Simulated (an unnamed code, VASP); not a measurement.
GaAs: VASP beside the unnamed code

```
As Ga
1.0
     0.00000    2.82685    2.82685
     2.82685    0.00000    2.82685
     2.82685    2.82685    0.00000
As Ga
1 1
Direct
  0.75000 0.75000 0.75000
  0.00000 0.00000 0.00000
```

Alike in both runs: functional B3LYP; k mesh 4 × 4 × 4; occupations fermi-dirac, width 0.05 eV; no spin polarisation.

|  | VASP | unnamed code |
| --- | --- | --- |
| version | VASP 6.6.1 | unnamed code |
| potentials or method | VASP PAW PBE potentials, release 64 (As_d, Ga_d) | unnamed-code PAW |
| plane-wave cutoff (eV) | 400 | 420 |
| valence electrons in the cell | 28 | 28 |
| task | single point | band structure |

|  | VASP | unnamed code | unnamed code less VASP |
| --- | --- | --- | --- |
| gap on the k mesh at the Fermi level (eV) | 1.69 | 1.62 | -0.069 |
| least direct gap on the mesh (eV) | 1.69 | 1.62 | -0.069 |

VASP's potentials were made for PBE, not for B3LYP.

The k mesh is coarse, so the values compare programs but aren't converged.

Cost of the runs:

|  | VASP | unnamed code |
| --- | --- | --- |
| wall time | not given | 244 s |
| run on | 1 core | 2 threads |
| processor | Intel Xeon Platinum 8259CL (Skylake/Cascade Lake) | Intel Xeon at 2.5 GHz (Skylake/Cascade Lake) |
| launch command | `mpirun -np 1 vasp_std > vasp.out` | `dft run input.yaml --threads 2 --pin off --max-ram 5632MiB --backend cpu --events-out ev --progress --plain --runs-dir out` |

Each time is that of a single run on a host shared with other jobs, which can slow it. A run may also have computed things that aren't shown. The unnamed code was a development build. These times show the scale of the cost.
